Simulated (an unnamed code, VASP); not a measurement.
## One calculation of TiAl3, two programs

Contents of INCAR:

```
ALGO = Fast ; EDIFF = 1E-6
EDIFFG = -0.01 ; ENCUT = 600
GGA = RE ; IBRION = 2
ISIF = 3 ; ISMEAR = -1
LASPH = True ; LCHARG = False
LREAL = False ; LWAVE = False
NELM = 80 ; NSW = 60
PREC = Accurate ; SIGMA = 0.05
```

File KPOINTS:

```
k-points
0
Gamma
  10 10 10
```

POSCAR

```
TiAl3
1.0
   -1.9111067713      1.9111067713      4.2806687947
    1.9111067713     -1.9111067713      4.2806687947
    1.9111067713      1.9111067713     -4.2806687947
Ti Al
1 3
Direct
    0.0000000000      0.0000000000      0.0000000000
    0.2500000000      0.7500000000      0.5000000000
    0.7500000000      0.2500000000      0.5000000000
    0.5000000000      0.5000000000      0.0000000000
```

File input.yaml:

```yaml
crystal:
  lattice:
    - [-1.9111067713, 1.9111067713, 4.2806687947]
    - [1.9111067713, -1.9111067713, 4.2806687947]
    - [1.9111067713, 1.9111067713, -4.2806687947]
  atoms:
    - { symbol: Ti, position: [0.0, 0.0, 0.0] }
    - { symbol: Al, position: [0.25, 0.75, 0.5] }
    - { symbol: Al, position: [0.75, 0.25, 0.5] }
    - { symbol: Al, position: [0.5, 0.5, 0.0] }
hamiltonian:
  xc: revpbe
  pseudopotentials: { kind: paw }
kpoints:
  mp_grid: { grid: [10, 10, 10] }
scf:
  occupations: { method: fermi_dirac, width: 0.05 }
output:
  forces: true
  stress: true
  eigenvalues: true
relax:
  f_tol: 0.01
  max_steps: 40
  cell: { stress_tol: 0.05 }
```

Alike in both runs: task relaxation of cell and atoms; functional revPBE; k mesh 10 × 10 × 10; occupations fermi-dirac, width 0.05 eV; no spin polarisation.

|  | VASP | unnamed code |
| --- | --- | --- |
| version | VASP 6.6.1 | unnamed code |
| potentials or method | VASP PAW PBE potentials, release 64 (Ti_sv, Al) | unnamed-code PAW |
| plane-wave cutoff (eV) | 600 | 420 |
| valence electrons in the cell | 21 | 21 |

|  | VASP | unnamed code | unnamed code less VASP |
| --- | --- | --- | --- |
| gap on the k mesh at the Fermi level, each at its own relaxed structure (eV) | none | none | - |
| relaxed volume (Å³/atom) | 16.17 | 16.19 | +0.020 |
| relaxed length of the cell vector where the two differ most in proportion (Å) | 5.118 | 5.120 | +0.0024 |

VASP's potentials were made for PBE, not for revPBE. A gap of «none» marks a metal or a gap that the smearing closes.

Noted on the unnamed code's run: the plane-wave basis is chosen anew once the cell has moved, so the energies of steps on either side of that aren't comparable.

Run times:

- unnamed code: 21 s of wall time on 1 thread of an Intel Xeon at 2.3 GHz, started by `dft run input.yaml --threads 1 --pin off --max-ram 3584MiB --backend cpu --events-out ev --progress --plain --runs-dir out`.

Each run was timed once on a host shared with other jobs, which can slow it. The unnamed code's time covers its whole relaxation, of 5 steps. The unnamed code was a development build.
